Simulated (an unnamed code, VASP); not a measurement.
KC2: VASP beside the unnamed code

INCAR

```
SYSTEM = KC2
PREC = Accurate
ENCUT = 600
EDIFF = 1E-6
ISMEAR = 0
SIGMA = 0.1
LREAL = .FALSE.
LASPH = .TRUE.
NELM = 100
ALGO = Normal
ISIF = 3
LWAVE = .FALSE.
LCHARG = .FALSE.
GGA = PE
IVDW = 12
IBRION = 2
NSW = 100
EDIFFG = -0.01
```

File KPOINTS:

```
Automatic mesh
0
G
  21 21 10
  0 0 0
```

Contents of POSCAR:

```
KC2
1.0
    2.6671497815      0.0000000000      0.0000000000
   -1.3335748908      2.3098194665      0.0000000000
    0.0000000000      0.0000000000      4.8093784697
K C
1 2
Direct
    0.0000000000      0.0000000000      0.0000000000
    0.3333333333      0.6666666667      0.5000000000
    0.6666666667      0.3333333333      0.5000000000
```

Input for the unnamed code:

```yaml
crystal:
  lattice:
    - [2.6671497815, 0.0, 0.0]
    - [-1.3335748908, 2.3098194665, 0.0]
    - [0.0, 0.0, 4.8093784697]
  atoms:
    - { symbol: K, position: [0.0, 0.0, 0.0] }
    - { symbol: C, position: [0.3333333333, 0.6666666667, 0.5] }
    - { symbol: C, position: [0.6666666667, 0.3333333333, 0.5] }
basis:
  ecutwfc: 420
kpoints:
  mp_grid: { grid: [21, 21, 10] }
hamiltonian:
  xc: pbe
  dispersion: d3bj
scf:
  occupations: { method: gaussian, width: 0.1 }
output:
  forces: true
  stress: true
  eigenvalues: true
  write_density: true
  write_potential: true
  elf: true
  volumetric_format: npy
relax:
  adjacent_minimum: "off"
  f_tol: 0.01
  max_steps: 80
  cell: { stress_tol: 0.05 }
```

Alike in both runs: task relaxation of cell and atoms; functional PBE; dispersion D3(BJ); k mesh 21 × 21 × 10; occupations gaussian, width 0.1 eV; no spin polarisation.

```csv
,VASP,unnamed code
version,VASP 6.6.1,unnamed code
potentials or method,"VASP PAW PBE potentials, release 64 (K_sv, C)","scalar-relativistic, plane waves, PAW"
plane-wave cutoff (eV),600,420
valence electrons in the cell,17,17
```

The unnamed code gave:

```
gap on the k mesh at the Fermi level, each at its own relaxed structure (eV)  : none
relaxed volume (Å³/atom)                                                      : 9.86
relaxed length of the cell vector where the two differ most in proportion (Å) : 4.795
```

Problem. Which values does VASP return?

Solution. gap on the k mesh at the Fermi level, each at its own relaxed structure (eV): none; relaxed volume (Å³/atom): 9.92; relaxed length of the cell vector where the two differ most in proportion (Å): 4.809.

A gap of «none» marks a metal or a gap that the smearing closes.

Cost of the runs:

- unnamed code: 30 s of wall time on 1 thread of an Intel Xeon Platinum 8488C (Sapphire Rapids), started by `dft run input.yaml --threads 1 --pin off --max-ram 2048MiB --backend cpu --events-out ev --progress --plain --runs-dir out`.

Each time is that of a single run on a host shared with other jobs, which can slow it. The unnamed code's time covers its whole relaxation, of 5 steps. The unnamed code was a development build. These times show the scale of the cost.
